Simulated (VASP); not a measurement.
# Si3Ge (I4/mmm) in VASP: notebook

The runs below take Si3Ge through single point, with PBE.

Program: VASP 6.6.1. These are calculated values, not measurements. Logs are shortened: lines on timing, memory, paths and dates and some standing lists are left out, and cuts for length are marked.

### 1 The cell of the first run

It takes space group I4/mmm (No. 139, tetragonal). The conventional cell has a = 3.829 Å, b = 3.829 Å, c = 8.552 Å, α = 90.00°, β = 90.00°, γ = 90.00°. Si (site symmetry 4/mmm) has 4 Ge at 2.71 Å and 8 Si at 2.87 Å within 3.6 Å. Within 3.6 Å of Si (site symmetry -4m2) lie 8 Si at 2.71 to 2.87 Å and 4 Ge at 2.87 Å. Ge (site symmetry 4/mmm) has 12 Si at 2.71 to 2.87 Å within 3.6 Å.

### 2 Single point, PBE

INCAR reads:

```
SYSTEM = Si3Ge
PREC = Accurate ; ENCUT = 520
EDIFF = 1E-6 ; ISMEAR = 0
SIGMA = 0.1 ; LREAL = .FALSE.
LASPH = .TRUE. ; NELM = 100
ALGO = Normal ; ISIF = 2
LWAVE = .FALSE. ; LCHARG = .FALSE.
GGA = PE ; NBANDS = 21
```

KPOINTS reads:

```
Automatic mesh
0
G
  6 6 6
  0 0 0
```

POSCAR reads:

```
Si3Ge
1.0
   -1.9142719676      1.9142719676      4.2760360834
    1.9142719676     -1.9142719676      4.2760360834
    1.9142719676      1.9142719676     -4.2760360834
Si Ge
3 1
Direct
    0.5000000000      0.5000000000      0.0000000000
    0.2500000000      0.7500000000      0.5000000000
    0.7500000000      0.2500000000      0.5000000000
    0.0000000000      0.0000000000      0.0000000000
```

Potentials or basis: VASP PAW PBE potentials, release 64 (Si, Ge_d).

Run with:

```sh
$ cat potpaw_PBE.64/Si/POTCAR potpaw_PBE.64/Ge_d/POTCAR > POTCAR
$ mpirun -np 1 vasp_std > vasp.out
```

OUTCAR:

```text
SYSTEM = Si3Ge
   PREC = Accurate
   ENCUT = 520
   EDIFF = 1E-6
   ISMEAR = 0
   LREAL = .FALSE.
   LASPH = .TRUE.
   NELM = 100
   ISIF = 2
   GGA = PE

 ion  position               nearest neighbor table
   1  0.500  0.500  0.000-   4 2.71   4 2.71   4 2.71   4 2.71   3 2.87   2 2.87   3 2.87   3 2.87
                             2 2.87   2 2.87   3 2.87   2 2.87
   2  0.250  0.750  0.500-   3 2.71   3 2.71   3 2.71   3 2.71   4 2.87   1 2.87   4 2.87   1 2.87
                             4 2.87   4 2.87   1 2.87   1 2.87
   3  0.750  0.250  0.500-   2 2.71   2 2.71   2 2.71   2 2.71   4 2.87   1 2.87   4 2.87   4 2.87
                             1 2.87   1 2.87   4 2.87   1 2.87
   4  0.000  0.000  0.000-   1 2.71   1 2.71   1 2.71   1 2.71   3 2.87   2 2.87   3 2.87   2 2.87
                             3 2.87   3 2.87   2 2.87   2 2.87

  LATTYP: Found a body centered tetragonal cell.
 ALAT       =     3.8285439352
 C/A-ratio  =     2.2337662337

  Lattice vectors:

 A1 = (  -1.9142719676,   1.9142719676,   4.2760360834)
 A2 = (   1.9142719676,  -1.9142719676,   4.2760360834)
 A3 = (   1.9142719676,   1.9142719676,  -4.2760360834)

Analysis of symmetry for initial positions (statically):
=====================================================================
 Subroutine PRICEL returns:
 Original cell was already a primitive cell.

 Routine SETGRP: Setting up the symmetry group for a
 body centered tetragonal supercell.

 Subroutine GETGRP returns: Found 16 space group operations
 (whereof 16 operations were pure point group operations)
 out of a pool of 16 trial point group operations.

The static configuration has the point symmetry D_4h.

Analysis of symmetry for dynamics (positions and initial velocities):
=====================================================================
 Subroutine PRICEL returns:
 Original cell was already a primitive cell.

 Routine SETGRP: Setting up the symmetry group for a
 body centered tetragonal supercell.

 Subroutine GETGRP returns: Found 16 space group operations
 (whereof 16 operations were pure point group operations)
 out of a pool of 16 trial point group operations.

The dynamic configuration has the point symmetry D_4h.

 Subroutine INISYM returns: Found 16 space group operations
 (whereof 16 operations are pure point group operations),
 and found     1 'primitive' translations

----------------------------------------------------------------------------------------

                                     Primitive cell

  volume of cell :      62.6771

  direct lattice vectors                    reciprocal lattice vectors
    -1.914271968  1.914271968  4.276036083     0.000000000  0.261195906  0.116930725
     1.914271968 -1.914271968  4.276036083     0.261195906  0.000000000  0.116930725
     1.914271968  1.914271968 -4.276036083     0.261195906  0.261195906  0.000000000

  length of vectors
     5.060964228  5.060964228  5.060964228     0.286174939  0.286174939  0.369386792

  position of ions in fractional coordinates (direct lattice)
     0.500000000  0.500000000  0.000000000
     0.250000000  0.750000000  0.500000000
     0.750000000  0.250000000  0.500000000
     0.000000000  0.000000000  0.000000000

  ion indices of the primitive-cell ions
   primitive index   ion index
                 1           1
                 2           2
                 3           3
                 4           4

----------------------------------------------------------------------------------------

 KPOINTS: Automatic mesh

Automatic generation of k-mesh.
 Grid dimensions read from file:
 generate k-points for:    6    6    6

 Generating k-lattice:

  Cartesian coordinates                     Fractional coordinates (reciprocal lattice)
     0.000000000  0.043532651  0.019488454     0.166666667  0.000000000 -0.000000000
     0.043532651  0.000000000  0.019488454     0.000000000  0.166666667 -0.000000000
     0.043532651  0.043532651  0.000000000     0.000000000  0.000000000  0.166666667

  Length of vectors
     0.047695823  0.047695823  0.061564465

  Shift w.r.t. Gamma in fractional coordinates (k-lattice)
     0.000000000  0.000000000  0.000000000

 Subroutine IBZKPT returns following result:
 ===========================================

 Found     30 irreducible k-points:

 Following reciprocal coordinates:
            Coordinates               Weight
  0.000000  0.000000  0.000000      1.000000
  0.166667 -0.000000  0.000000      8.000000
  0.333333  0.000000 -0.000000      8.000000
  0.500000 -0.000000  0.000000      4.000000
  0.166667  0.166667  0.000000      8.000000
  0.333333  0.166667  0.000000     16.000000
[... 16 lines left out ...]
 -0.333333 -0.333333  0.166667      8.000000
 -0.166667 -0.333333  0.166667      8.000000
 [... further k-points ...]
   k-points           NKPTS =     30   k-points in BZ     NKDIM =     30   number of bands    NBANDS=     21
   number of dos      NEDOS =    301   number of ions     NIONS =      4
   total plane-waves  NPLWV =  64000
   dimension x,y,z NGX =    40 NGY =   40 NGZ =   40
   dimension x,y,z NGXF=    80 NGYF=   80 NGZF=   80
   ions per type =               3   1
   NGX,Y,Z   is equivalent  to a cutoff of  13.14, 13.14, 13.14 a.u.
   NGXF,Y,Z  is equivalent  to a cutoff of  26.28, 26.28, 26.28 a.u.
 SYSTEM =  Si3Ge
   PREC   = accura    normal or accurate (medium, high low for compatibility)
   ISTART =      0    job   : 0-new  1-cont  2-samecut
   ICHARG =      2    charge: 1-file 2-atom 10-const
   ISPIN  =      1    spin polarized calculation?
   LNONCOLLINEAR =      F non collinear calculations
   LSORBIT =      F    spin-orbit coupling
   LASPH  =      T    aspherical Exc in radial PAW
   ENCUT  =  520.0 eV  38.22 Ry    6.18 a.u.   9.41  9.41  9.41*2*pi/ulx,y,z
   NELM   =    100;   NELMIN=  2; NELMDL= -5     # of ELM steps
   EDIFF  = 0.1E-05   stopping-criterion for ELM
   LREAL  =      F    real-space projection
   EDIFFG = 0.1E-04   stopping-criterion for IOM
   NSW    =      0    number of steps for IOM
   IBRION =     -1    ionic relax: 0-MD 1-quasi-New 2-CG
   NFREE  =      0    steps in history (QN), initial steepest desc. (CG)
   ISIF   =      2    stress and relaxation
   ISYM   =      2    0-nonsym 1-usesym 2-fastsym
   POTIM  = 0.5000    time-step for ionic-motion
   TEBEG  =    0.0;   TEEND  =   0.0 temperature during run
   PSTRESS=    0.0 pullay stress
   NELECT =      26.0000    total number of electrons
   NUPDOWN=      -1.0000    fix difference up-down
   EMIN   =  10.00;   EMAX   =-10.00  energy-range for DOS
   EFERMI =   0.00;   METHOD = LEGACY
   ISMEAR =     0;   SIGMA  =   0.10  broadening in eV -4-tet -1-fermi 0-gaus
   EFERMI_NEDOS =   21; number of points for ismear=-14 and -15
   IALGO  =     38    algorithm
   IMIX   =      4    mixing-type and parameters
     AMIX     =   0.40;   BMIX     =  1.00
     AMIX_MAG =   1.60;   BMIX_MAG =  1.00
  volume/ion in A,a.u.               =      15.67       105.74
  Fermi-wavevector in a.u.,A,eV,Ry     =   1.220946  2.307253 20.282324  1.490709
  Thomas-Fermi vector in A             =   2.356145
   LORBIT       =      0    0 simple, 1 ext, 2 COOP (PROOUT), +10 PAW based schemes
   GGA     = PE    functional components
   LHFCALC =     F    Hartree Fock is set to
   AEXX    =    0.0000 exact exchange contribution
   IVDW    =     0    specifies the selected vdW correction
   LEPSILON=     F    determine dielectric tensor
   LRPA    =     F    only Hartree local field effects (RPA)
 non-spin polarized calculation
 Gauss-broadening in eV      SIGMA  =   0.10
  energy-cutoff  :      520.00
  volume of cell :       62.68
 maximum number of plane-waves:      1705
 NGX is ok and might be reduce to    40

 number of electron      25.9999996 magnetization

 Free energy of the ion-electron system (eV)
  ---------------------------------------------------
  ext. energy  EPLUGINS =         0.00000000
  ---------------------------------------------------
  free energy    TOTEN  =       -18.54087056 eV

  energy without entropy =      -18.52913725  energy(sigma->0) =      -18.53500391

 E-fermi :   9.0413     XC(G=0): -11.2201

 val. band max:        9.0058605448   @ k =   0.3333   0.0000  -0.0000
 cond. band min:       9.0509262805   @ k =   0.1667   0.1667   0.0000
 fundamental gap:      0.0450657356
 Fermi energy:         9.0413346544

 k-point     1 :       0.0000    0.0000    0.0000
  band No.  band energies     occupation
      1     -15.6793      2.00000
      2     -15.6681      2.00000
      3     -15.6681      2.00000
      4     -15.6590      2.00000
      5     -15.6575      2.00000
      6      -4.9383      2.00000
[... 13 lines left out ...]
     20      17.2117      0.00000
     21      19.3495      0.00000

 k-point     2 :       0.1667   -0.0000    0.0000
  band No.  band energies     occupation
      1     -15.6783      2.00000
      2     -15.6692      2.00000
      3     -15.6680      2.00000
      4     -15.6600      2.00000
      5     -15.6555      2.00000
      6      -4.6057      2.00000
[... 13 lines left out ...]
     20      17.3216      0.00000
     21      17.8267      0.00000

 k-point     3 :       0.3333    0.0000   -0.0000
  band No.  band energies     occupation
      1     -15.6768      2.00000
      2     -15.6712      2.00000
      3     -15.6676      2.00000
      4     -15.6620      2.00000
      5     -15.6511      2.00000
      6      -3.6119      2.00000
[... 13 lines left out ...]
     20      14.5789      0.00000
     21      16.7226      0.00000
[... 457 lines left out ...]
 k-point    23 :      -0.3333   -0.3333    0.1667
  band No.  band energies     occupation
      1     -15.6771      2.00000
      2     -15.6688      2.00000
      3     -15.6686      2.00000
      4     -15.6611      2.00000
      5     -15.6537      2.00000
      6      -3.5051      2.00000
[... 13 lines left out ...]
     20      15.1300      0.00000
     21      15.4528      0.00000

 k-point    24 :      -0.1667   -0.3333    0.1667
  band No.  band energies     occupation
      1     -15.6781      2.00000
      2     -15.6689      2.00000
      3     -15.6677      2.00000
      4     -15.6600      2.00000
      5     -15.6556      2.00000
      6      -4.1642      2.00000
[... 13 lines left out ...]
     20      15.2779      0.00000
     21      15.6812      0.00000

 [... further k-points ...]

------------------------ aborting loop because EDIFF is reached ----------------------------------------

  FORCE on cell =-STRESS in cart. coord.  units (eV):
  Direction    XX          YY          ZZ          XY          YZ          ZX
  --------------------------------------------------------------------------------------
  -------------------------------------------------------------------------------------
  Total       -0.4124494     -0.4124494      3.0471452      0.0000000      0.0000000      0.0000000
  in kB      -10.5432038    -10.5432038     77.8924030      0.0000000      0.0000000      0.0000000
  external PRESSURE =      18.9353318 kB  Pullay stress =       0.0000000 kB

 VOLUME and BASIS-vectors are now :
 -----------------------------------------------------------------------------
  energy-cutoff  :      520.00
  volume of cell :       62.68
      direct lattice vectors                 reciprocal lattice vectors
    -1.914271968  1.914271968  4.276036083     0.000000000  0.261195906  0.116930725
     1.914271968 -1.914271968  4.276036083     0.261195906  0.000000000  0.116930725
     1.914271968  1.914271968 -4.276036083     0.261195906  0.261195906  0.000000000

 POSITION                                       TOTAL-FORCE (eV/Angst)
 -----------------------------------------------------------------------------------
      0.00000      0.00000      4.27604         0.000000     -0.000000      0.000000
      1.91427     -0.00000      2.13802        -0.000000      0.000000     -0.000000
     -0.00000      1.91427      2.13802         0.000000     -0.000000     -0.000000
      0.00000      0.00000      0.00000         0.000000     -0.000000      0.000000
 -----------------------------------------------------------------------------------
    total drift:                               -0.000000     -0.000000      0.000000

  FREE ENERGIE OF THE ION-ELECTRON SYSTEM (eV)
  ---------------------------------------------------
  free  energy   TOTEN  =       -18.5408705646 eV

  energy  without entropy=      -18.5291372459  energy(sigma->0) =      -18.53500391
```

Run time: 49 s. Hardware: 1 thread of Oxide Virtual Turin-like, shared host; peak memory 0.21 GiB.

What came out:

```yaml
Free_energy: -18.5409 eV
Pressure: 1.9 GPa
Band_gap_on_the_k_mesh: zero (bands 13 and 14 overlap by 4.44 eV)
```

Levels at points of the mesh, in eV from the Fermi level:
```tsv
k point	band 11	band 12	band 13	band 14	band 15	band 16
(0.00, 0.00, 0.00)	-2.62	-2.49	-2.49	-2.48	-0.63	-0.36
(0.50, 0.00, 0.00)	-1.49	-1.03	-0.82	0.96	1.21	2.02
(0.50, 0.50, 0.00)	-6.41	-1.38	-1.27	-1.04	-0.84	6.42
(0.50, 0.50, 0.50)	-3.50	1.96	1.96	2.91	3.08	3.31
```

Caveat: the stress differs along the axes, from -1 to 8 GPa.

(Continued in part 2 of 2.)

The gap in the log of VASP goes by the Fermi energy; the results here count the filled bands.